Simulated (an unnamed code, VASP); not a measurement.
## One calculation of SiO2, two programs

INCAR

```
SYSTEM = SiO2
PREC = Accurate
ENCUT = 600
EDIFF = 1E-6
ISMEAR = 0
SIGMA = 0.05
LREAL = .False.
LASPH = .True.
NELM = 120
ALGO = Normal
ISIF = 2
LWAVE = .False.
LCHARG = .False.
NBANDS = 34
GGA_COMPAT = .False.
```

KPOINTS

```
Automatic mesh
0
Gamma
  6 6 4
  0 0 0
```

File POSCAR:

```
SiO2
1.0
    4.8649246827      0.0000000000      0.0000000000
   -2.4324623414      4.2131483627      0.0000000000
    0.0000000000      0.0000000000      5.3638530568
Si O
3 6
Direct
    0.4666747415     -0.0000404055      0.3334174628
   -0.0056794661      0.4605613035      0.6548412995
    0.5338030350      0.5394420955      0.0117412377
    0.4130919476      0.2698196169      0.2212123989
    0.7178005431      0.1324374841      0.5512775392
    0.8722114399      0.5948204335      0.8919725505
    0.2773025509      0.4051689788      0.7746710751
    0.1433048506      0.7301455449      0.4455068050
    0.5854198294      0.8676729038      0.1153596314
```

Input for the unnamed code:

```yaml
crystal:
  lattice:
    - [4.8649246827, 0.0, 0.0]
    - [-2.4324623414, 4.2131483627, 0.0]
    - [0.0, 0.0, 5.3638530568]
  atoms:
    - { symbol: Si, position: [0.4666747415, -4.04055e-05, 0.3334174628] }
    - { symbol: Si, position: [-0.0056794661, 0.4605613035, 0.6548412995] }
    - { symbol: Si, position: [0.533803035, 0.5394420955, 0.0117412377] }
    - { symbol: O, position: [0.4130919476, 0.2698196169, 0.2212123989] }
    - { symbol: O, position: [0.7178005431, 0.1324374841, 0.5512775392] }
    - { symbol: O, position: [0.8722114399, 0.5948204335, 0.8919725505] }
    - { symbol: O, position: [0.2773025509, 0.4051689788, 0.7746710751] }
    - { symbol: O, position: [0.1433048506, 0.7301455449, 0.445506805] }
    - { symbol: O, position: [0.5854198294, 0.8676729038, 0.1153596314] }
basis:
  ecutwfc: 520.0
kpoints:
  mp_grid: { grid: [6, 6, 4] }
hamiltonian:
  xc: lda
  pseudopotentials: { kind: paw, paw: { folder: soft_1 } }
scf:
  occupations: { method: gaussian, width: 0.05 }
output:
  forces: true
  stress: true
  eigenvalues: true
```

Change from the starting cell: mode 4 frozen in at +0.000 Å and mode 17 at -0.068 Å (largest displacements).

Alike in both runs: task single point; functional LDA; k mesh 6 × 6 × 4; occupations gaussian, width 0.05 eV; no spin polarisation.

|  | VASP | unnamed code |
| --- | --- | --- |
| version | VASP 6.6.1 | unnamed code |
| potentials or method | VASP PAW LDA potentials, release 64 (Si, O) | scalar-relativistic, plane waves, PAW |
| plane-wave cutoff (eV) | 600 | 520 |
| valence electrons in the cell | 48 | 48 |

The unnamed code gave:

```
gap on the k mesh at the Fermi level (eV)                     : 5.55
least direct gap on the mesh (eV)                             : 5.74
pressure (GPa)                                                : 0.8
traceless stress, the component that is largest in VASP (GPa) : 4.08
rms of the force components (eV/Å)                            : 1.000
```

Problem. Which values does VASP return?

Solution. gap on the k mesh at the Fermi level (eV): 5.55; least direct gap on the mesh (eV): 5.75; pressure (GPa): 1.1; traceless stress, the component that is largest in VASP (GPa): 4.08; rms of the force components (eV/Å): 1.001.

The unnamed code warns that its potentials were made for another functional, while VASP's fit it. LDA's correlation is that of Perdew and Zunger in VASP and of Perdew and Wang (1992) in the unnamed code. Atom by atom the forces differ by 0.010 eV/Å (rms over components).

Cost of the runs:

|  | unnamed code | VASP |
| --- | --- | --- |
| wall time | 34 s | not given |
| run on | 2 threads | 1 core |
| processor | Arm Neoverse N1 | virtual AMD Turin |
| launch command | `dft run input.yaml --threads 2 --pin off --max-ram 4096MiB --backend cpu --events-out ev --progress --plain --runs-dir out` | `mpirun -np 1 vasp_std > vasp.out` |

Each run was timed once on a shared host, so it is rough. A run may also have computed things that aren't shown. The unnamed code was a development build.
